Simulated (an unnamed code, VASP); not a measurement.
## One calculation of PtS2, two programs

```xyz
6
Lattice="3.5430 0.0000 0.0000 -1.7715 3.0683 0.0000 0.0000 0.0000 25.5000" Properties=species:S:1:pos:R:3 pbc="T T T"
S     1.7715    1.0228    9.0000
S     0.0000    2.0456   11.4600
S     1.7715    1.0228   14.0400
S     0.0000    2.0456   16.5000
Pt    0.0000    0.0000   10.2300
Pt    0.0000    0.0000   15.2700
```

Alike in both runs: task single point; functional LDA; k mesh 12 × 12 × 1; occupations gaussian, width 0.01 eV; no spin polarisation.

|  | VASP | unnamed code |
| --- | --- | --- |
| version | VASP 6.6.1 | unnamed code |
| potentials or method | VASP PAW LDA potentials, release 64 (S, Pt) | scalar-relativistic, plane waves, PAW |
| plane-wave cutoff (eV) | 520 | 420 |
| valence electrons in the cell | 44 | 60 |

|  | VASP | unnamed code | unnamed code less VASP |
| --- | --- | --- | --- |
| gap on the k mesh at the Fermi level (eV) | 0.85 | 0.85 | -0.006 |
| least direct gap on the mesh (eV) | 1.33 | 1.33 | -0.004 |

LDA's correlation is that of Perdew and Zunger in VASP and of Perdew and Wang (1992) in the unnamed code. VASP's potentials hold 44 valence electrons a cell and the unnamed code's 60, so a difference there can come from the potentials and not from the codes. The unnamed code's warnings: slab cell height set, xc potential rough in thin density.

Spin-orbit coupling is off throughout.

Time and hardware:

|  | VASP | unnamed code |
| --- | --- | --- |
| wall time | not given | 5.3 s |
| run on | 1 core | 8 threads |
| processor | Intel Xeon Platinum 8259CL (Skylake/Cascade Lake) | Arm Neoverse V1 |
| launch command | `mpirun -np 1 vasp_std > vasp.out` | `dft run input.yaml --threads 8 --pin off --max-ram 24576MiB --backend cpu --events-out ev --progress --plain --runs-dir out` |

Each time is that of a single run on a host shared with other jobs, which can slow it. A run may also have computed things that aren't shown. The unnamed code was a development build.
